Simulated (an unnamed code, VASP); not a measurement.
**GdO: VASP beside the unnamed code**

File INCAR:

```
SYSTEM = GdO
  PREC = Accurate
  ENCUT = 600
  EDIFF = 1E-6
  ISMEAR = 0
  SIGMA = 0.05
  LREAL = .False.
  LASPH = .True.
  NELM = 200
  ALGO = Normal
  ISIF = 2
  LWAVE = .False.
  LCHARG = .False.
  LMAXMIX = 6
  LDAU = .True.
  LDAUTYPE = 2
  LDAUL = 3 -1
  LDAUU = 1 0
  LDAUJ = 0 0
  LDAUPRINT = 1
  GGA = PS
  NBANDS = 32
  GGA_COMPAT = .False.
```

File KPOINTS:

```
Automatic mesh
0
Gamma
  6 6 6
  0 0 0
```

Contents of POSCAR:

```
GdO
1.0
    0.0000000000      2.7000000000      2.7000000000
    2.7000000000      0.0000000000      2.7000000000
    5.4000000000      5.4000000000      0.0000000000
Gd O
2 2
Direct
    0.0000000000      0.0000000000      0.0000000000
    0.0000000000      0.0000000000      0.5000000000
    0.2500000000      0.2500000000      0.1250000000
    0.2500000000      0.2500000000      0.6250000000
```

Input for the unnamed code:

```yaml
crystal:
  lattice:
    - [0.0, 2.7, 2.7]
    - [2.7, 0.0, 2.7]
    - [5.4, 5.4, 0.0]
  atoms:
    - { symbol: Gd, position: [0.0, 0.0, 0.0] }
    - { symbol: O, position: [0.25, 0.25, 0.125] }
    - { symbol: Gd, position: [0.0, 0.0, 0.5] }
    - { symbol: O, position: [0.25, 0.25, 0.625] }
basis:
  ecutwfc: 420
  ecutrho_ratio: 4
kpoints:
  mp_grid: { grid: [6, 6, 6] }
hamiltonian:
  xc: pbesol
  hubbard:
    sites: [{ site: 0, l: f, u_eff: 1.0 }, { site: 2, l: f, u_eff: 1.0 }]
scf:
  occupations: { method: gaussian, width: 0.05 }
  lower_state_search: "off"
  max_iter: 150
output:
  forces: true
  stress: true
  eigenvalues: true
  populations: true
  hubbard: { sites: [{ site: 0, l: f }, { site: 2, l: f }] }
```

Alike in both runs: task single point; functional PBEsol; k mesh 6 × 6 × 6; occupations gaussian, width 0.05 eV; no spin polarisation; Hubbard terms Gd f U = 1.0 eV.

```csv
,VASP,unnamed code
version,VASP 6.6.1,unnamed code
potentials or method,"VASP PAW PBE potentials, release 64 (Gd, O)","scalar-relativistic, plane waves, PAW"
plane-wave cutoff (eV),600,420
valence electrons in the cell,48,48
```

VASP gave:

```
pressure (GPa) : -9.4
```

Question: What did the unnamed code give for the same quantities?

Answer: Pressure (GPa): -6.1.

VASP's potentials were made for PBE, not for PBEsol. The programs project onto different local orbitals, so the same U acts differently, and such runs can settle in different states. The unnamed code's warnings: filled band counts differ across k points.

Neither program's run includes spin-orbit coupling.

Cost of the runs:

- unnamed code: 8.4 s of wall time on 4 threads of an Arm Neoverse V2, started by `dft run input.yaml --threads 4 --pin off --max-ram 6144MiB --backend cpu --events-out ev --progress --plain --runs-dir out`.

Each run was timed once on a host shared with other jobs, which can slow it. A run may also have computed things that aren't shown. The unnamed code was a development build. These times show the scale of the cost.
